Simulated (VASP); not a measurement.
# Rh: single point with PBEsol

Rh:

```
Rh
1.0
     0.00000    1.88045    1.88045
     1.88045    0.00000    1.88045
     1.88045    1.88045    0.00000
Rh
1
Direct
  0.00000 0.00000 0.00000
```

```
Program                : VASP 6.6.1
Task                   : single point
Functional             : PBEsol
Potentials or basis    : VASP PAW PBE potentials, release 64 (Rh_pv)
Cutoff                 : 500 eV
k mesh                 : 18 × 18 × 18
Occupations            : gaussian, width 0.05 eV
Spin                   : no spin polarisation
Dipole correction      : no
Further INCAR settings : ALGO = Normal; EDIFF = 1e-06; NBANDS = 14
```

```json
{
  "Pressure": "4.6 GPa",
  "Band gap on the k mesh": "zero (an odd number of electrons rules out a gap without spin polarisation)"
}
```

Levels at points of the mesh, in eV from the Fermi level:
| k point | band 3 | band 4 | band 5 | band 6 | band 7 | band 8 | band 9 | band 10 | band 11 | band 12 |
| --- | --- | --- | --- | --- | --- | --- | --- | --- | --- | --- |
| (0.00, 0.00, 0.00) | -46.41 | -8.32 | -3.27 | -3.27 | -3.27 | -1.05 | -1.05 | 15.89 | 20.25 | 21.53 |
| (0.50, 0.00, 0.00) | -46.52 | -6.46 | -3.35 | -3.35 | 0.60 | 0.60 | 0.60 | 8.92 | 15.41 | 20.25 |
| (0.50, 0.50, 0.00) | -46.71 | -6.68 | -6.30 | 0.58 | 1.04 | 1.04 | 3.21 | 12.64 | 13.41 | 13.41 |

Run time: 46 s on 1 thread of Intel Xeon 8481C (shared host), peak memory 0.15 GiB.

Caveat: the cell stands under pressure; the PAW data sets were made with another functional, which shifts forces and pressure a little.
